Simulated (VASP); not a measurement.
# Ba (P6_3/mmc) in VASP: relaxation of cell and atoms with PBE

Aim: the relaxation of cell and atoms of Ba with PBE.

Program: VASP 6.6.1. These are calculated values, not measurements. Logs are shortened: lines on timing, memory, paths and dates and some standing lists are left out, and cuts for length are marked.

**1. The cell of the first run**

Symmetry: P6_3/mmc, No. 194, hexagonal system. The conventional cell has a = 4.472 Å, b = 4.472 Å, c = 7.304 Å, α = 90.00°, β = 90.00°, γ = 120.00°. Ba (site symmetry -6m2) has 12 Ba at 4.47 Å within 5.9 Å.

This isn't the form of Ba at room conditions, which is bcc.

**2. Relaxation of cell and atoms, PBE**

File INCAR:

```
PREC = Accurate ; ENCUT = 500
EDIFF = 1E-7 ; ISMEAR = 0
SIGMA = 0.05 ; LREAL = F
LASPH = T ; NELM = 120
ALGO = Normal ; ISIF = 3
LWAVE = F ; LCHARG = F
GGA = PE ; IBRION = 2
NSW = 80 ; EDIFFG = -0.03
GGA_COMPAT = F ; NELMIN = 4
```

File KPOINTS:

```
Automatic mesh
0
Gamma
  6 6 4
```

File POSCAR:

```
Ba
1.0
    4.4720009691      0.0000000000      0.0000000000
   -2.2360004845      3.8728664450      0.0000000000
    0.0000000000      0.0000000000      7.3042682495
Ba
2
Direct
    0.3333333333      0.6666666667      0.7500000000
    0.6666666667      0.3333333333      0.2500000000
```

Potentials or basis: VASP PAW PBE potentials, release 64 (Ba_sv).

Run with:

```sh
$ cat potpaw_PBE.64/Ba_sv/POTCAR > POTCAR
$ mpirun -np 1 vasp_std > vasp.out
```

OUTCAR:

```text
PREC = Accurate
   ENCUT = 500
   EDIFF = 1E-7
   ISMEAR = 0
   LREAL = F
   LASPH = T
   NELM = 120
   ISIF = 3
   GGA = PE
   IBRION = 2
   NSW = 80
   EDIFFG = -0.03
   NELMIN = 4

 ion  position               nearest neighbor table
   1  0.333  0.667  0.750-   2 4.47   2 4.47   2 4.47   2 4.47   2 4.47   2 4.47
   2  0.667  0.333  0.250-   1 4.47   1 4.47   1 4.47   1 4.47   1 4.47   1 4.47

  LATTYP: Found a hexagonal cell.
 ALAT       =     4.4720009691
 C/A-ratio  =     1.6333333333

  Lattice vectors:

 A1 = (   4.4720009691,   0.0000000000,   0.0000000000)
 A2 = (  -2.2360004845,   3.8728664450,   0.0000000000)
 A3 = (   0.0000000000,   0.0000000000,   7.3042682495)

Analysis of symmetry for initial positions (statically):
=====================================================================
 Subroutine PRICEL returns:
 Original cell was already a primitive cell.

 Routine SETGRP: Setting up the symmetry group for a
 hexagonal supercell.

 Subroutine GETGRP returns: Found 24 space group operations
 (whereof 12 operations were pure point group operations)
 out of a pool of 24 trial point group operations.

The static configuration has the point symmetry D_3d.
 The point group associated with its full space group is D_6h.

Analysis of symmetry for dynamics (positions and initial velocities):
=====================================================================
 Subroutine PRICEL returns:
 Original cell was already a primitive cell.

 Routine SETGRP: Setting up the symmetry group for a
 hexagonal supercell.

 Subroutine GETGRP returns: Found 24 space group operations
 (whereof 12 operations were pure point group operations)
 out of a pool of 24 trial point group operations.

The dynamic configuration has the point symmetry D_3d.
 The point group associated with its full space group is D_6h.

 Subroutine INISYM returns: Found 24 space group operations
 (whereof 12 operations are pure point group operations),
 and found     1 'primitive' translations

----------------------------------------------------------------------------------------

                                     Primitive cell

  volume of cell :     126.5060

  direct lattice vectors                    reciprocal lattice vectors
     4.472000969  0.000000000  0.000000000     0.223613547  0.129103342  0.000000000
    -2.236000484  3.872866445  0.000000000     0.000000000  0.258206683  0.000000000
     0.000000000  0.000000000  7.304268249     0.000000000  0.000000000  0.136906253

  length of vectors
     4.472000969  4.472000969  7.304268249     0.258206683  0.258206683  0.136906253

  position of ions in fractional coordinates (direct lattice)
     0.333333333  0.666666667  0.750000000
     0.666666667  0.333333333  0.250000000

  ion indices of the primitive-cell ions
   primitive index   ion index
                 1           1
                 2           2

----------------------------------------------------------------------------------------

 KPOINTS: Automatic mesh

Automatic generation of k-mesh.
 Grid dimensions read from file:
 generate k-points for:    6    6    4

 Generating k-lattice:

  Cartesian coordinates                     Fractional coordinates (reciprocal lattice)
     0.037268925  0.021517224  0.000000000     0.166666667  0.000000000  0.000000000
     0.000000000  0.043034447  0.000000000     0.000000000  0.166666667  0.000000000
     0.000000000  0.000000000  0.034226563     0.000000000  0.000000000  0.250000000

  Length of vectors
     0.043034447  0.043034447  0.034226563

  Shift w.r.t. Gamma in fractional coordinates (k-lattice)
     0.000000000  0.000000000  0.000000000

 Subroutine IBZKPT returns following result:
 ===========================================

 Found     21 irreducible k-points:

 Following reciprocal coordinates:
            Coordinates               Weight
  0.000000  0.000000  0.000000      1.000000
  0.166667  0.000000  0.000000      6.000000
  0.333333  0.000000  0.000000      6.000000
  0.500000  0.000000  0.000000      3.000000
  0.166667  0.166667  0.000000      6.000000
  0.333333  0.166667  0.000000     12.000000
[... 13 lines left out ...]
  0.333333  0.166667  0.500000     12.000000
  0.333333  0.333333  0.500000      2.000000
   k-points           NKPTS =     21   k-points in BZ     NKDIM =     21   number of bands    NBANDS=     14
   number of dos      NEDOS =    301   number of ions     NIONS =      2
   total plane-waves  NPLWV =  69984
   dimension x,y,z NGX =    36 NGY =   36 NGZ =   54
   dimension x,y,z NGXF=    72 NGYF=   72 NGZF=  108
   ions per type =               2
   NGX,Y,Z   is equivalent  to a cutoff of  13.38, 13.38, 12.29 a.u.
   NGXF,Y,Z  is equivalent  to a cutoff of  26.77, 26.77, 24.58 a.u.
 SYSTEM =  unknown system
   PREC   = accura    normal or accurate (medium, high low for compatibility)
   ISTART =      0    job   : 0-new  1-cont  2-samecut
   ICHARG =      2    charge: 1-file 2-atom 10-const
   ISPIN  =      1    spin polarized calculation?
   LNONCOLLINEAR =      F non collinear calculations
   LSORBIT =      F    spin-orbit coupling
   LASPH  =      T    aspherical Exc in radial PAW
   ENCUT  =  500.0 eV  36.75 Ry    6.06 a.u.   8.15  8.15 13.32*2*pi/ulx,y,z
   NELM   =    120;   NELMIN=  4; NELMDL= -5     # of ELM steps
   EDIFF  = 0.1E-06   stopping-criterion for ELM
   LREAL  =      F    real-space projection
   EDIFFG = -.3E-01   stopping-criterion for IOM
   NSW    =     80    number of steps for IOM
   IBRION =      2    ionic relax: 0-MD 1-quasi-New 2-CG
   NFREE  =      1    steps in history (QN), initial steepest desc. (CG)
   ISIF   =      3    stress and relaxation
   ISYM   =      2    0-nonsym 1-usesym 2-fastsym
   POTIM  = 0.5000    time-step for ionic-motion
   TEBEG  =    0.0;   TEEND  =   0.0 temperature during run
   PSTRESS=    0.0 pullay stress
   NELECT =      20.0000    total number of electrons
   NUPDOWN=      -1.0000    fix difference up-down
   EMIN   =  10.00;   EMAX   =-10.00  energy-range for DOS
   EFERMI =   0.00;   METHOD = LEGACY
   ISMEAR =     0;   SIGMA  =   0.05  broadening in eV -4-tet -1-fermi 0-gaus
   EFERMI_NEDOS =   21; number of points for ismear=-14 and -15
   IALGO  =     38    algorithm
   IMIX   =      4    mixing-type and parameters
     AMIX     =   0.40;   BMIX     =  1.00
     AMIX_MAG =   1.60;   BMIX_MAG =  1.00
  volume/ion in A,a.u.               =      63.25       426.85
  Fermi-wavevector in a.u.,A,eV,Ry     =   0.885213  1.672810 10.661553  0.783602
  Thomas-Fermi vector in A             =   2.006216
   LORBIT       =      0    0 simple, 1 ext, 2 COOP (PROOUT), +10 PAW based schemes
   GGA     = PE    functional components
   LHFCALC =     F    Hartree Fock is set to
   AEXX    =    0.0000 exact exchange contribution
   IVDW    =     0    specifies the selected vdW correction
   LEPSILON=     F    determine dielectric tensor
   LRPA    =     F    only Hartree local field effects (RPA)
 conjugate gradient relaxation of ions
 non-spin polarized calculation
 Gauss-broadening in eV      SIGMA  =   0.05
  energy-cutoff  :      500.00
  volume of cell :      126.51
 maximum number of plane-waves:      3240
 NGX is ok and might be reduce to    36

--------------------------------------- Ionic step        1  -------------------------------------------

 number of electron      20.0000001 magnetization

 Free energy of the ion-electron system (eV)
  ---------------------------------------------------
  ext. energy  EPLUGINS =         0.00000000
  ---------------------------------------------------
  free energy    TOTEN  =        -3.78252350 eV

  energy without entropy =       -3.77896859  energy(sigma->0) =       -3.78074605

------------------------ aborting loop because EDIFF is reached ----------------------------------------

  FORCE on cell =-STRESS in cart. coord.  units (eV):
  Direction    XX          YY          ZZ          XY          YZ          ZX
  --------------------------------------------------------------------------------------
  -------------------------------------------------------------------------------------
  Total       -0.0240154     -0.0240154      0.1444548     -0.0000000      0.0000000      0.0000000
  in kB       -0.3041516     -0.3041516      1.8294960     -0.0000000      0.0000000      0.0000000
  external PRESSURE =       0.4070642 kB  Pullay stress =       0.0000000 kB

 VOLUME and BASIS-vectors are now :
 -----------------------------------------------------------------------------
  energy-cutoff  :      500.00
  volume of cell :      126.51
      direct lattice vectors                 reciprocal lattice vectors
     4.472000969  0.000000000  0.000000000     0.223613547  0.129103342  0.000000000
    -2.236000484  3.872866445  0.000000000     0.000000000  0.258206683  0.000000000
     0.000000000  0.000000000  7.304268249     0.000000000  0.000000000  0.136906253
[... 37 lines left out ...]
 POSITION                                       TOTAL-FORCE (eV/Angst)
 -----------------------------------------------------------------------------------
     -0.00000      2.58042      5.49729        -0.000000     -0.000000     -0.000000
      2.23471      1.29021      1.83243         0.000000      0.000000      0.000000
 -----------------------------------------------------------------------------------
    total drift:                               -0.000000      0.000000     -0.000000

  FREE ENERGIE OF THE ION-ELECTRON SYSTEM (eV)
  ---------------------------------------------------
  free  energy   TOTEN  =        -3.7829587569 eV

  energy  without entropy=       -3.7792569815  energy(sigma->0) =       -3.78110787

--------------------------------------- Ionic step        3  -------------------------------------------

 number of electron      20.0000003 magnetization

 Free energy of the ion-electron system (eV)
  ---------------------------------------------------
  ext. energy  EPLUGINS =         0.00000000
  ---------------------------------------------------
  free energy    TOTEN  =        -3.78327405 eV

  energy without entropy =       -3.77934552  energy(sigma->0) =       -3.78130978

 E-fermi :   1.6718     XC(G=0):  -7.3740

 val. band max:        1.6212663632   @ k =   0.3333   0.1667   0.0000
 cond. band min:       1.6792333029   @ k =   0.1667   0.1667   0.0000
 fundamental gap:      0.0579669397
 Fermi energy:         1.6717948863

 k-point     1 :       0.0000    0.0000    0.0000
  band No.  band energies     occupation
      1     -27.2741      2.00000
      2     -27.2376      2.00000
      3     -12.6739      2.00000
      4     -12.2860      2.00000
      5     -12.2860      2.00000
      6     -12.2411      2.00000
      7     -12.2307      2.00000
      8     -12.2307      2.00000
      9      -1.1352      2.00000
     10       0.6702      2.00000
     11       2.6297      0.00000
     12       3.3191      0.00000
     13       3.4003      0.00000
     14       3.4003      0.00000

 k-point     2 :       0.1667    0.0000    0.0000
  band No.  band energies     occupation
      1     -27.2653      2.00000
      2     -27.2331      2.00000
      3     -12.6363      2.00000
      4     -12.3765      2.00000
      5     -12.3231      2.00000
      6     -12.3131      2.00000
      7     -12.2547      2.00000
      8     -12.2452      2.00000
      9      -0.7156      2.00000
     10       1.0834      2.00000
[... 347 lines left out ...]
 POSITION                                       TOTAL-FORCE (eV/Angst)
 -----------------------------------------------------------------------------------
     -0.00000      2.57775      5.53129        -0.000000      0.000000      0.000000
      2.23240      1.28888      1.84376         0.000000     -0.000000      0.000000
 -----------------------------------------------------------------------------------
    total drift:                               -0.000000      0.000000     -0.000000

  FREE ENERGIE OF THE ION-ELECTRON SYSTEM (eV)
  ---------------------------------------------------
  free  energy   TOTEN  =        -3.7832740469 eV

  energy  without entropy=       -3.7793455189  energy(sigma->0) =       -3.78130978

 reached required accuracy - stopping structural energy minimisation
```

Run time: 2.6 min. Hardware: 1 thread of Intel Xeon 8259CL, shared host; peak memory 0.27 GiB.

What came out:

```
Free energy                           : -3.7833 eV
Relaxed volume                        : 63.66 Å³/atom
Relaxed cell                          : a = 4.465 Å, b = 4.465 Å, c = 7.375 Å, α = 90.00°, β = 90.00°, γ = 120.00°
Space group after relaxing (to 0.1 Å) : P6_3/mmc (No. 194)
Energy gained by relaxing             : 0.4 meV/atom
Ionic steps                           : 3
Pressure after relaxing               : 0.0 GPa
Band gap on the k mesh                : zero (bands 10 and 11 overlap by 0.33 eV)
```

The path:
```
step  energy change (eV)  largest force (eV/Å)  pressure (GPa)  volume (Å³)
   1              0.0000                0.0000            0.04       126.51
   2             -0.0004                0.0000            0.02       126.80
   3             -0.0008                0.0000           -0.01       127.32
```

Final structure:
```
CELL_PARAMETERS angstrom
4.46480 0.00000 0.00000
-2.23240 3.86663 0.00000
0.00000 0.00000 7.37506
ATOMIC_POSITIONS crystal
Ba 0.33333 0.66667 0.75000
Ba 0.66667 0.33333 0.25000
```

Levels at points of the mesh, in eV from the Fermi level:
```csv
k point,band 6,band 7,band 8,band 9,band 10,band 11,band 12,band 13,band 14
"(0.00, 0.00, 0.00)",-13.91,-13.90,-13.90,-2.81,-1.00,0.96,1.65,1.73,1.73
"(0.50, 0.00, 0.00)",-14.06,-14.01,-13.96,-0.75,-0.45,-0.23,0.55,1.29,1.63
"(0.00, 0.00, 0.50)",-13.93,-13.93,-13.93,-1.87,-1.87,0.95,0.95,1.72,1.72
"(0.50, 0.00, 0.50)",-14.03,-14.01,-14.01,-0.79,-0.79,0.40,0.40,1.48,1.48
```

Caveat: spin-orbit coupling is left out, which moves the levels of the heavy elements.

The gap in the log of VASP goes by the Fermi energy; the results here count the filled bands.